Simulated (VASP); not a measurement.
Input of a VASP 6.6.1 run:

INCAR

```
SYSTEM = O
PREC = Accurate
ENCUT = 600
EDIFF = 1E-6
ISMEAR = 0
SIGMA = 0.15
LREAL = .False.
LASPH = .True.
NELM = 120
ALGO = Normal
ISIF = 2
LWAVE = .False.
LCHARG = .True.
GGA = PS
LELF = .True.
LVHAR = .True.
NBANDS = 13
GGA_COMPAT = .False.
```

File KPOINTS:

```
Automatic mesh
0
Gamma
  22 22 22
  0 0 0
```

File POSCAR:

```
O
1.0
    0.0000000000      1.7382562359      4.6888181862
    1.7442158388      0.0000000000      4.6888181862
    1.7442158388      1.7382562359      0.0000000000
O
2
Direct
    0.0675080576      0.0675080576      0.9324919424
    0.9324919424      0.9324919424      0.0675080576
```

Potentials or basis: VASP PAW PBE potentials, release 64 (O).

Command:

```bash
$ cat potpaw_PBE.64/O/POTCAR > POTCAR
$ mpirun -np 1 vasp_std > vasp.out
```

**Question.** Estimate the band gap on the k mesh.

**Answer.** Zero (bands 6 and 7 overlap by 2.17 eV).

**Question.** Estimate the largest force.

**Answer.** 2.702 eV/Å.

**Question.** What does it give for the pressure?

**Answer.** -9.8 GPa.

Stress tensor (GPa, compression positive):
```
 -4.75   0.00   0.00
  0.00  -4.71   0.00
  0.00   0.00 -19.83
```

Caveat: spin is off for a triplet molecule; the stress differs along the axes, from -20 to -5 GPa; this functional lacks dispersion, which holds the molecules together, so the pressure and a relaxed volume are unreliable; the PAW data sets were made with another functional, which shifts forces and pressure a little.

The PBEsol single point behind this (2 atoms in its input) took 13 min (wall time) on one MPI rank of virtual AMD Turin. The host was shared, so the time is rough.
